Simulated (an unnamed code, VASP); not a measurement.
# Two plane-wave programs on Co

File INCAR:

```
SYSTEM = Co
ALGO     = Normal         ! electronic algorithm
EDIFF    = 1E-6           ! SCF threshold, eV
ENCUT    = 600            ! plane-wave cutoff, eV
GGA      = PS             ! functional
GGA_COMPAT= .False.      
ISIF     = 2              ! what is computed and relaxed
ISMEAR   = -1             ! smearing method
ISPIN    = 2              ! spin polarisation
LASPH    = .True.         ! aspherical terms in the spheres
LCHARG   = .False.        ! write CHGCAR
LMAXMIX  = 4              ! l up to which the mixer works
LORBIT   = 11             ! projections on sites
LREAL    = .False.        ! projectors in reciprocal space
LWAVE    = .False.        ! write WAVECAR
MAGMOM   = 2.5 2.5        ! initial moments
NBANDS   = 20             ! bands
NELM     = 200            ! most SCF steps
PREC     = Accurate       ! precision mode
SIGMA    = 0.05           ! smearing width, eV
```

File KPOINTS:

```
k-points
0
Gamma
  16 16 9
  0 0 0
```

The input POSCAR:

```
Co
1.0
    2.5122336000      0.0000000000      0.0000000000
   -1.2561168000      2.1756612000      0.0000000000
    0.0000000000      0.0000000000      3.9832271346
Co
2
Direct
    0.6666666667      0.3333333333      0.2598600000
    0.3333333333      0.6666666667      0.7401400000
```

Input for the unnamed code:

```yaml
crystal:
  lattice:
    - [2.5122335999999996, 0.0, 0.0]
    - [-1.2561167999999998, 2.1756612, 0.0]
    - [0.0, 0.0, 3.9832271345946477]
  atoms:
    - { symbol: Co, position: [0.6666666666666666, 0.3333333333333333, 0.25986], spin: 2.5 }
    - { symbol: Co, position: [0.3333333333333333, 0.6666666666666666, 0.74014], spin: 2.5 }
basis:
  ecutwfc: 520.0
kpoints:
  mp_grid:
    grid: [16, 16, 9]
hamiltonian:
  xc: pbesol
magnetization:
  spin_polarized: true
scf:
  occupations:
    method: fermi_dirac
    width: 0.05
```

Alike in both runs: task single point; functional PBEsol; k mesh 16 × 16 × 9; occupations fermi-dirac, width 0.05 eV; collinear spin.

```csv
,VASP,unnamed code
version,VASP 6.6.1,unnamed code
potentials or method,"VASP PAW PBE potentials, release 64 (Co), cutoff 600 eV","plane waves, PAW"
valence electrons in the cell,18,34
```

VASP gave:

| Property | Result |
| --- | --- |
| net moment per atom (μB) | 1.58 |
| size of the moment on the site where the two differ most (μB) | 1.60 |

Estimate the unnamed code's values.

net moment per atom (μB): 1.60; size of the moment on the site where the two differ most (μB): 1.67.

VASP's potentials were made for PBE, not for PBEsol. Site moments also hang on the region over which each program counts them. The functional is the same, so the differences come from potentials, cutoffs and numerics. VASP's potentials hold 18 valence electrons a cell and the unnamed code's 34, so a difference there can come from the potentials and not from the codes. The unnamed code's warnings: structure snapped to symmetry.
